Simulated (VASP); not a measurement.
MgF2, 6 atoms in the cell. It takes space group Fd-3m (No. 227, cubic). Conventional cell: a = 8.688 Å, b = 8.688 Å, c = 8.688 Å, α = 90.00°, β = 90.00°, γ = 90.00°. Within 2.5 Å of Mg (site symmetry -43m) lie 4 F at 1.88 Å. F (site symmetry -3m) has 2 Mg at 1.88 Å within 2.5 Å. 

| Property | Result |
| --- | --- |
| Program | VASP 6.6.1 |
| Task | single point |
| Functional | PBE |
| Potentials or basis | VASP PAW PBE potentials, release 64 (Mg, F) |
| Cutoff | 520 eV |
| k mesh | 6 × 6 × 6 |
| Occupations | gaussian, width 0.02 eV |
| Spin | no spin polarisation |
| Dipole correction | no |
| Further INCAR settings | ALGO = Normal; EDIFF = 1e-07; NBANDS = 25 |

Potentials or basis: VASP PAW PBE potentials, release 64 (Mg, F).

The run is started by

```console
$ cat potpaw_PBE.64/Mg/POTCAR potpaw_PBE.64/F/POTCAR > POTCAR
$ mpirun -np 1 vasp_std > vasp.out
```

Hardware: 1 thread of Intel(R) Xeon(R) 6975P-C (Granite Rapids) (shared host).

**Question.** Estimate the wall time of this run.

**Answer.** Run time: 34 s on 1 thread of Intel(R) Xeon(R) 6975P-C (Granite Rapids), on a shared host, peak memory 0.31 GiB. Counts: scf iterations 15, k points 16.
